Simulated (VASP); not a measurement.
# TaS2 (r.a) in VASP: single point with PBE+D4

Aim: the single point of TaS2 (r.a) with PBE+D4.

Everything below comes from runs of VASP 6.6.1. Logs are shortened: lines on timing, memory, paths and dates and some standing lists are left out, and cuts for length are marked.

## 1. The cell of the first run

The cell holds a slab with vacuum, 3 atoms: a = 3.290 Å, b = 3.290 Å, c = 25.900 Å, α = 90.00°, β = 90.00°, γ = 120.00°.

## 2. Single point, PBE+D4

The input, INCAR:

```
PREC = Accurate
ENCUT = 400
EDIFF = 1E-6
ISMEAR = 0
SIGMA = 0.04
LREAL = False
LASPH = True
NELM = 120
ALGO = Normal
ISIF = 2
LWAVE = False
LCHARG = False
LDIPOL = True
IDIPOL = 3
DIPOL = 0.5 0.5 0.358
GGA = PE
IVDW = 13
NBANDS = 18
GGA_COMPAT = False
NELMDL = -8
```

The input, KPOINTS:

```
regular mesh
0
Gamma
  12 12 1
```

The input, POSCAR:

```
TaS2
1.0
    3.2901700926      0.0000000000      0.0000000000
   -1.6450850463      2.8493708830      0.0000000000
    0.0000000000      0.0000000000     25.9000000000
S Ta
2 1
Direct
    0.6666666667      0.3333333333      0.2969401180
    0.6666666667      0.3333333333      0.4184276170
    0.3333333333      0.6666666667      0.3577195400
```

Potentials or basis: VASP PAW PBE potentials, release 64 (S, Ta_pv).

On the command line:

```console
> cat potpaw_PBE.64/S/POTCAR potpaw_PBE.64/Ta_pv/POTCAR > POTCAR
> mpirun -np 1 vasp_std > vasp.out
```

OUTCAR:

```text
PREC = Accurate
   ENCUT = 400
   EDIFF = 1E-6
   ISMEAR = 0
   LREAL = False
   LASPH = True
   NELM = 120
   ISIF = 2
   GGA = PE
   IVDW = 13
   NELMDL = -8

 ion  position               nearest neighbor table
   1  0.667  0.333  0.297-   3 2.47   3 2.47   3 2.47
   2  0.667  0.333  0.418-   3 2.47   3 2.47   3 2.47
   3  0.333  0.667  0.358-   2 2.47   2 2.47   2 2.47   1 2.47   1 2.47   1 2.47

  LATTYP: Found a hexagonal cell.
 ALAT       =     3.2901700926
 C/A-ratio  =     7.8719334475

  Lattice vectors:

 A1 = (   3.2901700926,   0.0000000000,   0.0000000000)
 A2 = (  -1.6450850463,   2.8493708830,   0.0000000000)
 A3 = (   0.0000000000,   0.0000000000,  25.9000000000)

Analysis of symmetry for initial positions (statically):
=====================================================================
 Subroutine PRICEL returns:
 Original cell was already a primitive cell.

 Routine SETGRP: Setting up the symmetry group for a
 hexagonal supercell.

 Subroutine GETGRP returns: Found  6 space group operations
 (whereof  6 operations were pure point group operations)
 out of a pool of 24 trial point group operations.

The static configuration has the point symmetry C_3v.

Analysis of symmetry for dynamics (positions and initial velocities):
=====================================================================
 Subroutine PRICEL returns:
 Original cell was already a primitive cell.

 Routine SETGRP: Setting up the symmetry group for a
 hexagonal supercell.

 Subroutine GETGRP returns: Found  6 space group operations
 (whereof  6 operations were pure point group operations)
 out of a pool of 24 trial point group operations.

The dynamic configuration has the point symmetry C_3v.

 Subroutine INISYM returns: Found  6 space group operations
 (whereof  6 operations are pure point group operations),
 and found     1 'primitive' translations

----------------------------------------------------------------------------------------

                                     Primitive cell

  volume of cell :     242.8103

  direct lattice vectors                    reciprocal lattice vectors
     3.290170093  0.000000000  0.000000000     0.303935654  0.175477332  0.000000000
    -1.645085046  2.849370883  0.000000000     0.000000000  0.350954664  0.000000000
     0.000000000  0.000000000 25.900000000     0.000000000  0.000000000  0.038610039

  length of vectors
     3.290170093  3.290170093 25.900000000     0.350954664  0.350954664  0.038610039

  position of ions in fractional coordinates (direct lattice)
     0.666666667  0.333333333  0.296940118
     0.666666667  0.333333333  0.418427617
     0.333333333  0.666666667  0.357719540

  ion indices of the primitive-cell ions
   primitive index   ion index
                 1           1
                 2           2
                 3           3

----------------------------------------------------------------------------------------

 KPOINTS: regular mesh

Automatic generation of k-mesh.
 Grid dimensions read from file:
 generate k-points for:   12   12    1

 Generating k-lattice:

  Cartesian coordinates                     Fractional coordinates (reciprocal lattice)
     0.025327971  0.014623111  0.000000000     0.083333333  0.000000000  0.000000000
     0.000000000  0.029246222  0.000000000     0.000000000  0.083333333  0.000000000
     0.000000000  0.000000000  0.038610039     0.000000000  0.000000000  1.000000000

  Length of vectors
     0.029246222  0.029246222  0.038610039

  Shift w.r.t. Gamma in fractional coordinates (k-lattice)
     0.000000000  0.000000000  0.000000000

 Subroutine IBZKPT returns following result:
 ===========================================

 Found     19 irreducible k-points:

 Following reciprocal coordinates:
            Coordinates               Weight
  0.000000  0.000000  0.000000      1.000000
  0.083333  0.000000  0.000000      6.000000
  0.166667  0.000000  0.000000      6.000000
  0.250000  0.000000  0.000000      6.000000
  0.333333 -0.000000  0.000000      6.000000
  0.416667  0.000000  0.000000      6.000000
[... 11 lines left out ...]
  0.333333  0.250000  0.000000     12.000000
  0.333333  0.333333  0.000000      2.000000
   k-points           NKPTS =     19   k-points in BZ     NKDIM =     19   number of bands    NBANDS=     18
   number of dos      NEDOS =    301   number of ions     NIONS =      3
   total plane-waves  NPLWV = 103680
   dimension x,y,z NGX =    24 NGY =   24 NGZ =  180
   dimension x,y,z NGXF=    48 NGYF=   48 NGZF=  360
   ions per type =               2   1
   NGX,Y,Z   is equivalent  to a cutoff of  12.13, 12.13, 11.55 a.u.
   NGXF,Y,Z  is equivalent  to a cutoff of  24.25, 24.25, 23.11 a.u.
 SYSTEM =  unknown system
   PREC   = accura    normal or accurate (medium, high low for compatibility)
   ISTART =      0    job   : 0-new  1-cont  2-samecut
   ICHARG =      2    charge: 1-file 2-atom 10-const
   ISPIN  =      1    spin polarized calculation?
   LNONCOLLINEAR =      F non collinear calculations
   LSORBIT =      F    spin-orbit coupling
   LASPH  =      T    aspherical Exc in radial PAW
   ENCUT  =  400.0 eV  29.40 Ry    5.42 a.u.   5.37  5.37 42.24*2*pi/ulx,y,z
   NELM   =    120;   NELMIN=  2; NELMDL= -8     # of ELM steps
   EDIFF  = 0.1E-05   stopping-criterion for ELM
   LREAL  =      F    real-space projection
   EDIFFG = 0.1E-04   stopping-criterion for IOM
   NSW    =      0    number of steps for IOM
   IBRION =     -1    ionic relax: 0-MD 1-quasi-New 2-CG
   NFREE  =      0    steps in history (QN), initial steepest desc. (CG)
   ISIF   =      2    stress and relaxation
   ISYM   =      2    0-nonsym 1-usesym 2-fastsym
   POTIM  = 0.5000    time-step for ionic-motion
   TEBEG  =    0.0;   TEEND  =   0.0 temperature during run
   PSTRESS=    0.0 pullay stress
   NELECT =      23.0000    total number of electrons
   NUPDOWN=      -1.0000    fix difference up-down
   EMIN   =  10.00;   EMAX   =-10.00  energy-range for DOS
   EFERMI =   0.00;   METHOD = LEGACY
   ISMEAR =     0;   SIGMA  =   0.04  broadening in eV -4-tet -1-fermi 0-gaus
   EFERMI_NEDOS =   21; number of points for ismear=-14 and -15
   IALGO  =     38    algorithm
   IMIX   =      4    mixing-type and parameters
     AMIX     =   0.40;   BMIX     =  1.00
     AMIX_MAG =   1.60;   BMIX_MAG =  1.00
  volume/ion in A,a.u.               =      80.94       546.19
  Fermi-wavevector in a.u.,A,eV,Ry     =   0.746268  1.410243  7.577310  0.556917
  Thomas-Fermi vector in A             =   1.842050
   LORBIT       =      0    0 simple, 1 ext, 2 COOP (PROOUT), +10 PAW based schemes
   GGA     = PE    functional components
   LHFCALC =     F    Hartree Fock is set to
   AEXX    =    0.0000 exact exchange contribution
   IVDW    =    13    specifies the selected vdW correction
   LEPSILON=     F    determine dielectric tensor
   LRPA    =     F    only Hartree local field effects (RPA)
 non-spin polarized calculation
 Gauss-broadening in eV      SIGMA  =   0.04
  energy-cutoff  :      400.00
  volume of cell :      242.81
 maximum number of plane-waves:      4477
 NGX is ok and might be reduce to    24
   NGX = 11   NGY = 11   NGZ = 85

 number of electron      22.9999994 magnetization

 dipolmoment           0.000000      0.000000     -0.000222 electrons x Angstroem

 Free energy of the ion-electron system (eV)
  ---------------------------------------------------
  ext. energy  EPLUGINS =         0.00000000
  ---------------------------------------------------
  free energy    TOTEN  =       -23.19451571 eV

  energy without entropy =      -23.19329019  energy(sigma->0) =      -23.19390295

 E-fermi :  -3.3697     XC(G=0):  -2.8834

 val. band max:       -3.3728760025   @ k =   0.2500   0.0000   0.0000
 cond. band min:      -3.2915815956   @ k =   0.3333   0.1667   0.0000
 fundamental gap:      0.0812944069
 Fermi energy:        -3.3697136184

 k-point     1 :       0.0000    0.0000    0.0000
  band No.  band energies     occupation
      1     -37.8218      2.00000
      2     -37.6865      2.00000
      3     -37.6865      2.00000
      4     -17.4585      2.00000
      5     -15.8972      2.00000
      6      -9.0433      2.00000
[... 10 lines left out ...]
     17       1.4748      0.00000
     18       2.2201      0.00000

 k-point     2 :       0.0833    0.0000    0.0000
  band No.  band energies     occupation
      1     -37.8174      2.00000
      2     -37.7100      2.00000
      3     -37.6919      2.00000
      4     -17.3557      2.00000
      5     -15.8652      2.00000
      6      -8.9178      2.00000
[... 10 lines left out ...]
     17       1.9010      0.00000
     18       2.3524      0.00000

 k-point     3 :       0.1667    0.0000    0.0000
  band No.  band energies     occupation
      1     -37.8053      2.00000
      2     -37.7735      2.00000
      3     -37.7064      2.00000
      4     -17.0646      2.00000
      5     -15.7748      2.00000
      6      -8.5768      2.00000
[... 10 lines left out ...]
     17       2.5635      0.00000
     18       2.7291      0.00000

 k-point     4 :       0.2500    0.0000    0.0000
  band No.  band energies     occupation
      1     -37.8590      2.00000
      2     -37.7888      2.00000
      3     -37.7263      2.00000
      4     -16.6379      2.00000
      5     -15.6431      2.00000
      6      -8.2154      2.00000
[... 270 lines left out ...]
      4     -15.6453      2.00000
      5     -15.3238      2.00000
      6      -8.4181      2.00000
[... 10 lines left out ...]
     17       3.8373      0.00000
     18       4.7893      0.00000

 k-point    18 :       0.3333    0.2500    0.0000
  band No.  band energies     occupation
      1     -37.9677      2.00000
      2     -37.8641      2.00000
      3     -37.7495      2.00000
      4     -15.4369      2.00000
      5     -15.2527      2.00000
      6      -8.3791      2.00000
[... 10 lines left out ...]
     17       3.4125      0.00000
     18       4.6397      0.00000

 k-point    19 :       0.3333    0.3333    0.0000
  band No.  band energies     occupation
      1     -37.9422      2.00000
      2     -37.9038      2.00000
      3     -37.7473      2.00000
      4     -15.3612      2.00000
      5     -15.2226      2.00000
      6      -8.3893      2.00000
[... 10 lines left out ...]
     17       3.7195      0.00000
     18       4.0222      0.00000

------------------------ aborting loop because EDIFF is reached ----------------------------------------

 vacuum level on the upper side and lower side of the slab       (xc-potential included)        -0.009        -0.005

  DFT-D4 for vdW energy calculation

  Edisp (eV):   -0.73399

  FORCE on cell =-STRESS in cart. coord.  units (eV):
  Direction    XX          YY          ZZ          XY          YZ          ZX
  --------------------------------------------------------------------------------------
  -------------------------------------------------------------------------------------
  Total       0.79942     0.79942     0.02427     0.00000     0.00000     0.00000
  in kB       5.27496     5.27496     0.16015     0.00000     0.00000     0.00000
  external pressure =        3.57 kB  Pullay stress =        0.00 kB

 VOLUME and BASIS-vectors are now :
 -----------------------------------------------------------------------------
  energy-cutoff  :      400.00
  volume of cell :      242.81
      direct lattice vectors                 reciprocal lattice vectors
     3.290170093  0.000000000  0.000000000     0.303935654  0.175477332  0.000000000
    -1.645085046  2.849370883  0.000000000     0.000000000  0.350954664  0.000000000
     0.000000000  0.000000000 25.900000000     0.000000000  0.000000000  0.038610039

 POSITION                                       TOTAL-FORCE (eV/Angst)
 -----------------------------------------------------------------------------------
      1.64509      0.94979      7.69075        -0.000000     -0.000000     -0.001491
      1.64509      0.94979     10.83728        -0.000000     -0.000000      0.023687
     -0.00000      1.89958      9.26494         0.000000      0.000000     -0.022196
 -----------------------------------------------------------------------------------
    total drift:                               -0.000000     -0.000000     -0.000246

  FREE ENERGIE OF THE ION-ELECTRON SYSTEM (eV)
  ---------------------------------------------------
  free  energy   TOTEN  =       -23.9285023402 eV

  energy  without entropy=      -23.9272768165  energy(sigma->0) =      -23.92788958

 vacuum level on the upper side and lower side of the slab         2.507         2.511
```

It took 52 s on 1 thread of Intel Xeon 6975P-C (Granite Rapids), shared host; peak memory 0.32 GiB.

What came out:

| Quantity | Value |
| --- | --- |
| Free energy | -23.9285 eV |
| Largest force | 0.024 eV/Å |
| Dispersion energy per atom | -0.245 eV |

Forces in eV/Å, atoms in the order of the input:
```
S    0.000  0.000 -0.001
S    0.000  0.000  0.024
Ta   0.000  0.000 -0.022
```

Levels at points of the mesh, in eV from the Fermi level:
| k point | band 9 | band 10 | band 11 | band 12 | band 13 | band 14 |
| --- | --- | --- | --- | --- | --- | --- |
| (0.00, 0.00, 0.00) | -1.63 | -1.18 | -1.18 | 0.94 | 3.39 | 3.39 |
| (0.50, 0.00, 0.00) | -2.85 | -1.63 | -1.13 | -0.27 | 3.84 | 4.20 |

Caveat: spin-orbit coupling is left out, which moves the levels of the heavy elements.
